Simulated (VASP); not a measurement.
Wanted: the native input for a VASP 6.6.1 run.

| Quantity | Value |
| --- | --- |
| Task | single point |
| Functional | PBEsol |
| Dispersion | D3(BJ) |
| Potentials or basis | VASP PAW PBE potentials, release 64 (S, Pt) |
| Cutoff | 400 eV |
| k mesh | 12 × 12 × 1 |
| Occupations | gaussian, width 0.04 eV |
| Spin | no spin polarisation |
| Dipole correction | yes |
| Further INCAR settings | ALGO = Normal; EDIFF = 1e-06; NBANDS = 18; NELMDL = -8 |

The structure of PtS2 lies in POSCAR:

```
PtS2
1.0
    3.4798004425      0.0000000000      0.0000000000
   -1.7399002213      3.0135955833      0.0000000000
    0.0000000000      0.0000000000     24.3000000000
S Pt
2 1
Direct
    0.3333333333      0.6666666667      0.5785051684
    0.6666666667      0.3333333333      0.6809434992
    0.0000000000      0.0000000000      0.6292462833
```

The input as run:

INCAR

```
ALGO = Normal
DIPOL = 0.5 0.5 0.630
EDIFF = 1E-6
ENCUT = 400
GGA = PS
GGA_COMPAT = False
IDIPOL = 3
ISIF = 2
ISMEAR = 0
IVDW = 12
LASPH = True
LCHARG = False
LDIPOL = True
LREAL = False
LWAVE = False
NBANDS = 18
NELM = 120
NELMDL = -8
PREC = Accurate
SIGMA = 0.04
```

KPOINTS

```
k-points
0
Gamma
  12 12 1
```

Potentials or basis: VASP PAW PBE potentials, release 64 (S, Pt).

Command:

```console
$ cat potpaw_PBE.64/S/POTCAR potpaw_PBE.64/Pt/POTCAR > POTCAR
$ mpirun -np 1 vasp_std > vasp.out
```

Results of the run:

```json
{
  "Largest force": "0.222 eV/Å",
  "Band gap on the k mesh": "1.86 eV (least direct gap 2.03 eV)",
  "Dispersion energy per atom": "-0.210 eV"
}
```

Caveat: the PAW data sets were made with another functional, which shifts forces and pressure a little; spin-orbit coupling is left out, which moves the levels of the heavy elements.

Run time: 95 s on 1 thread of Intel Xeon 8481C, on a shared host, peak memory 0.3 GiB.
